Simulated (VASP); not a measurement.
Set up this calculation in VASP 6.6.1, as the native input.

```yaml
Task: single point
Functional: r2SCAN
Dispersion: rVV10
Potentials_or_basis: VASP PAW PBE potentials, release 64 (Rh_pv)
Cutoff: 440 eV
k_mesh: 18 × 18 × 1
Occupations: methfessel-paxton, width 0.1 eV
Spin: no spin polarisation
Dipole_correction: yes
Further_INCAR_settings: ALGO = Normal; EDIFF = 1e-06; NBANDS = 38
```

System: Rh, a slab with vacuum.

```xyz
4
Lattice="2.6959 0.0000 0.0000 -1.3479 2.3347 0.0000 0.0000 0.0000 27.2494" Properties=species:S:1:pos:R:3 pbc="T T T"
Rh    0.0000    1.5565   14.4544
Rh   -1.3479    2.3347   16.6742
Rh    1.3479    0.7782   18.8321
Rh    0.0000    1.5565   20.9678
```

One way to write it, as run:

POSCAR

```
Rh
1.0
    2.6958972193      0.0000000000      0.0000000000
   -1.3479486097      2.3347154779      0.0000000000
    0.0000000000      0.0000000000     27.2494191136
Rh
4
Direct
    0.3333333333      0.6666666667      0.5304471531
    0.0000000000      1.0000000000      0.6119104916
    0.6666666667      0.3333333333      0.6911014747
    0.3333333333      0.6666666667      0.7694781731
```

INCAR.step1

```
SYSTEM = Rh
PREC = Accurate ; ENCUT = 440
ISMEAR = 1 ; SIGMA = 0.1
LREAL = .False. ; LASPH = .True.
NELM = 120 ; LDIPOL = .True.
IDIPOL = 3 ; DIPOL = 0.5 0.5 0.651
NBANDS = 38 ; GGA = PE
ALGO = Normal ; EDIFF = 1E-5
LWAVE = .True. ; LCHARG = .False.
GGA_COMPAT = .False. ; NELMDL = -8
```

INCAR.step2

```
SYSTEM = Rh
PREC = Accurate ; ENCUT = 440
EDIFF = 1E-6 ; ISMEAR = 1
SIGMA = 0.1 ; LREAL = .False.
LASPH = .True. ; NELM = 120
ALGO = Normal ; ISIF = 2
LWAVE = .False. ; LCHARG = .False.
LDIPOL = .True. ; IDIPOL = 3
DIPOL = 0.5 0.5 0.651 ; METAGGA = R2SCAN
LMIXTAU = .True. ; LUSE_VDW = .True.
IVDW_NL = 2 ; BPARAM = 11.95
CPARAM = 0.0093 ; NBANDS = 38
ISTART = 1 ; GGA_COMPAT = .False.
```

KPOINTS

```
regular mesh
0
Gamma
  18 18 1
  0 0 0
```

Potentials or basis: VASP PAW PBE potentials, release 64 (Rh_pv).

Launch:

```bash
$ cat potpaw_PBE.64/Rh_pv/POTCAR > POTCAR
$ cp INCAR.step1 INCAR
$ mpirun -np 1 vasp_std > vasp.out
$ cp INCAR.step2 INCAR
$ mpirun -np 1 vasp_std > vasp.out
```

It gave:

| Item | Value |
| --- | --- |
| Largest force | 0.462 eV/Å |
| Band gap on the k mesh | zero (bands 30 and 31 overlap by 1.67 eV) |

Caveat: the PAW data sets were made with another functional, which shifts forces and pressure a little.

It took 25 min on 1 thread of Oxide Virtual Turin-like Processor, with other jobs on the host, peak memory 0.51 GiB.
